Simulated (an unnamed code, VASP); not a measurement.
# WSeS in VASP and in the unnamed code

Contents of POSCAR:

```
WSeS
1.0
    3.2149311298      0.0000000000      0.0000000000
   -1.6074655649      2.7842120298      0.0000000000
    0.0000000000      0.0000000000     24.7200000000
S W Se
1 1 1
Direct
    0.3333333333      0.6666666667      0.5662558945
    0.6666666667      0.3333333333      0.6284573743
    0.3333333333      0.6666666667      0.6974575768
```

INCAR.step1

```
ALGO = Normal
DIPOL = 0.5 0.5 0.631
EDIFF = 1E-5
ENCUT = 440
GGA = PE
GGA_COMPAT = False
IDIPOL = 3
ISMEAR = 0
LASPH = True
LCHARG = False
LDIPOL = True
LREAL = False
LWAVE = True
NBANDS = 20
NELM = 120
NELMDL = -8
PREC = Accurate
SIGMA = 0.04
```

The input INCAR.step2:

```
ALGO = Normal
DIPOL = 0.5 0.5 0.631
EDIFF = 1E-6
ENCUT = 440
GGA_COMPAT = False
IDIPOL = 3
ISIF = 2
ISMEAR = 0
ISTART = 1
LASPH = True
LCHARG = False
LDIPOL = True
LMIXTAU = True
LREAL = False
LWAVE = False
METAGGA = R2SCAN
NBANDS = 20
NELM = 120
PREC = Accurate
SIGMA = 0.04
```

File KPOINTS:

```
k-points
0
Gamma
  12 12 1
```

Input for the unnamed code:

```yaml
crystal:
  lattice:
    - [3.2149311298, 0.0, 0.0]
    - [-1.6074655649, 2.7842120298, 0.0]
    - [0.0, 0.0, 24.72]
  atoms:
    - { symbol: S, position: [0.3333333333, 0.6666666667, 0.5662558945] }
    - { symbol: W, position: [0.6666666667, 0.3333333333, 0.6284573743] }
    - { symbol: Se, position: [0.3333333333, 0.6666666667, 0.6974575768] }
basis:
  ecutwfc: 500
kpoints:
  mp_grid: { grid: [12, 12, 1] }
hamiltonian:
  xc: r2scan
  pseudopotentials: { kind: paw, paw: { folder: soft_1 } }
scf:
  occupations: { method: gaussian, width: 0.04 }
  n_extra_bands: 7
  max_iter: 160
output:
  forces: true
  eigenvalues: true
  write_density: true
  write_potential: true
  elf: true
  volumetric_format: npy
efield:
  axis: 3
  dipole_correction: true
```

Alike in both runs: task single point; functional r2SCAN; k mesh 12 × 12 × 1; occupations gaussian, width 0.04 eV; no spin polarisation.

```csv
,VASP,unnamed code
version,VASP 6.6.1,unnamed code
potentials or method,"VASP PAW PBE potentials, release 64 (S, W_sv, Se), cutoff 440 eV","scalar-relativistic, plane waves, PAW"
valence electrons in the cell,26,36
```

VASP gave:

- gap on the k mesh at the Fermi level (eV): 1.94
- least direct gap on the mesh (eV): 1.94
- rms of the force components (eV/Å): 0.024

Task: Estimate the unnamed code's values.

Result: gap on the k mesh at the Fermi level (eV): 1.94; least direct gap on the mesh (eV): 1.94; rms of the force components (eV/Å): 0.004.

VASP's potentials were made for PBE, not for r2SCAN. Atom by atom the forces differ by 0.024 eV/Å (rms over components). VASP's potentials hold 26 valence electrons a cell and the unnamed code's 36, so a difference there can come from the potentials and not from the codes. The unnamed code's warnings: xc potential rough in thin density.

Spin-orbit coupling is off throughout.

Cost of the runs:

- unnamed code: 15 s of wall time on 2 threads of an Intel Xeon Platinum 8488C (Sapphire Rapids), started by `dft run input.yaml --threads 2 --pin off --max-ram 5120MiB --backend cpu --events-out ev --progress --plain --runs-dir out`.

Each time is that of a single run on a host shared with other jobs, which can slow it. A run may also have computed things that aren't shown. The unnamed code was a development build. These times show the scale of the cost.
